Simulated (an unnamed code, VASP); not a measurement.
**LaMg3: VASP beside the unnamed code**

File INCAR:

```
SYSTEM = LaMg3
ALGO = Normal ; EDIFF = 1E-6
ENCUT = 520 ; ISIF = 2
ISMEAR = 1 ; LASPH = .TRUE.
LCHARG = .TRUE. ; LELF = .TRUE.
LREAL = .FALSE. ; LVHAR = .TRUE.
LWAVE = .FALSE. ; NBANDS = 16
NELM = 80 ; PREC = Accurate
SIGMA = 0.15
```

File KPOINTS:

```
k-points
0
G
  5 5 5
  0 0 0
```

Contents of POSCAR:

```
LaMg3
1.0
    4.7526530000      0.0000000000      0.0000000000
    0.0000000000      4.7526530000      0.0000000000
    0.0000000000      0.0000000000      4.9668650000
La Mg
1 3
Direct
    0.0210408797      0.0000000000      0.0000000000
    0.5000000000      0.0000000000      0.5000000000
    0.5000000000      0.5000000000      0.0000000000
    0.0000000000      0.5000000000      0.5000000000
```

Input for the unnamed code:

```yaml
crystal:
  lattice:
    - [4.752653, 0.0, 0.0]
    - [0.0, 4.752653, 0.0]
    - [0.0, 0.0, 4.966865]
  atoms:
    - { symbol: La, position: [0.021040879693930956, 0.0, 0.0] }
    - { symbol: Mg, position: [0.5, 0.0, 0.5] }
    - { symbol: Mg, position: [0.5, 0.5, 0.0] }
    - { symbol: Mg, position: [0.0, 0.5, 0.5] }
kpoints:
  mp_grid:
    grid: [5, 5, 5]
hamiltonian:
  xc: lda
  pseudopotentials:
    kind: paw
scf:
  occupations:
    method: cold
    width: 0.15
output:
  forces: true
```

Alike in both runs: task single point; functional LDA; k mesh 5 × 5 × 5; no spin polarisation.

```csv
,VASP,unnamed code
version,VASP 6.6.1,unnamed code
potentials or method,"VASP PAW LDA potentials, release 64 (La, Mg)","plane waves, PAW"
plane-wave cutoff (eV),520,420
occupations,"methfessel-paxton of order 1, width 0.15 eV","cold, width 0.15 eV"
valence electrons in the cell,17,41
```

VASP gave:

```
rms of the force components (eV/Å) : 0.157
```

What did the unnamed code give for the same quantities?

rms of the force components (eV/Å): 0.156.

LDA's correlation is that of Perdew and Zunger in VASP and of Perdew and Wang (1992) in the unnamed code. Atom by atom the forces differ by 0.002 eV/Å (rms over components). VASP's potentials hold 17 valence electrons a cell and the unnamed code's 41, so a difference there can come from the potentials and not from the codes.

Neither program's run includes spin-orbit coupling.
